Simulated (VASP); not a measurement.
Write the native input for VASP 6.6.1 that does the following.

```yaml
Task: single point
Functional: PBE
Potentials_or_basis: VASP PAW PBE potentials, release 64 (Cd, Te)
Cutoff: 500 eV
k_mesh: 10 × 10 × 10
Occupations: gaussian, width 0.05 eV
Spin: no spin polarisation
Dipole_correction: no
Further_INCAR_settings: ALGO = Normal; EDIFF = 1e-06; NBANDS = 16
```

The structure of CdTe lies in POSCAR:

```
CdTe
1.0
    0.0000000000      3.3086867292      3.3086867292
    3.3086867292      0.0000000000      3.3086867292
    3.3086867292      3.3086867292      0.0000000000
Cd Te
1 1
Direct
    0.0000000000      0.0000000000      0.0000000000
    0.7500000000      0.7500000000      0.7500000000
```

The input as run:

INCAR

```
SYSTEM = CdTe
PREC = Accurate ; ENCUT = 500
EDIFF = 1E-6 ; ISMEAR = 0
SIGMA = 0.05 ; LREAL = .False.
LASPH = .True. ; NELM = 120
ALGO = Normal ; ISIF = 2
LWAVE = .False. ; LCHARG = .True.
GGA = PE ; LELF = .True.
LVHAR = .True. ; NBANDS = 16
GGA_COMPAT = .False.
```

KPOINTS

```
Automatic mesh
0
Gamma
  10 10 10
  0 0 0
```

Potentials or basis: VASP PAW PBE potentials, release 64 (Cd, Te).

Launch:

```bash
$ cat potpaw_PBE.64/Cd/POTCAR potpaw_PBE.64/Te/POTCAR > POTCAR
$ mpirun -np 1 vasp_std > vasp.out
```

Results of the run:

| Item | Value |
| --- | --- |
| Pressure | 0.1 GPa |
| Band gap on the k mesh | 0.58 eV |

Caveat: semilocal functionals underestimate gaps, and a narrow one can read as zero; spin-orbit coupling is left out, which moves the levels of the heavy elements.

Wall time 74 s on 1 thread of Intel(R) Xeon(R) Processor (Emerald Rapids) (shared host), peak memory 0.23 GiB.
